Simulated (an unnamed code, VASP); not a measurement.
## F in VASP and in the unnamed code

File INCAR:

```
SYSTEM = F
  ALGO = Normal
  EDIFF = 1E-6
  ENCUT = 520
  GGA = PS
  ISIF = 2
  ISMEAR = 0
  LASPH = .TRUE.
  LCHARG = .TRUE.
  LELF = .TRUE.
  LREAL = .FALSE.
  LVHAR = .TRUE.
  LWAVE = .FALSE.
  NBANDS = 22
  NELM = 100
  PREC = Accurate
  SIGMA = 0.05
```

File KPOINTS:

```
k-points
0
G
  6 6 4
  0 0 0
```

POSCAR

```
F
1.0
    3.5932197700     -2.0605224850      0.0000000000
    3.5932197700      2.0605224850      0.0000000000
    0.0000000000      0.0000000000      6.3757260000
F
4
Direct
    0.9125420000      0.0874580000      0.0960130000
    0.5874580000      0.4125420000      0.5960130000
    0.4125420000      0.5874580000      0.4039870000
    0.0874580000      0.9125420000      0.9039870000
```

Input for the unnamed code:

```yaml
crystal:
  lattice:
    - [3.59321977, -2.060522485, 0.0]
    - [3.59321977, 2.060522485, 0.0]
    - [0.0, 0.0, 6.375726]
  atoms:
    - { symbol: F, position: [0.912542, 0.087458, 0.096013] }
    - { symbol: F, position: [0.587458, 0.412542, 0.596013] }
    - { symbol: F, position: [0.412542, 0.587458, 0.403987] }
    - { symbol: F, position: [0.087458, 0.912542, 0.903987] }
basis:
  ecutwfc: 420
kpoints:
  mp_grid: { grid: [6, 6, 4] }
hamiltonian:
  xc: pbesol
scf:
  occupations: { method: gaussian, width: 0.05 }
output:
  forces: true
  stress: true
  eigenvalues: true
```

Change from the starting cell: strain +0.0150 x Voigt [1, -1, 0, 0, 0, 0], atoms carried along.

Alike in both runs: task single point; functional PBEsol; k mesh 6 × 6 × 4; occupations gaussian, width 0.05 eV; no spin polarisation.

```csv
,VASP,unnamed code
version,VASP 6.6.1,unnamed code
potentials or method,"VASP PAW PBE potentials, release 64 (F)","scalar-relativistic, plane waves, PAW"
plane-wave cutoff (eV),520,420
valence electrons in the cell,28,28
```

```csv
,VASP,unnamed code,unnamed code less VASP
gap on the k mesh at the Fermi level (eV),3.08,3.15,+0.069
least direct gap on the mesh (eV),3.08,3.15,+0.069
pressure (GPa),-0.9,-1.2,-0.25
"traceless stress, the component that is largest in VASP (GPa)",0.44,1.09,+0.644
rms of the force components (eV/Å),0.162,0.389,+0.2271
```

VASP's potentials were made for PBE, not for PBEsol. Atom by atom the forces differ by 0.227 eV/Å (rms over components). One of these differences is far larger than is usual between the two programs; its cause wasn't traced. With one functional, cell and mesh, what is left measures potentials, basis and numerics.
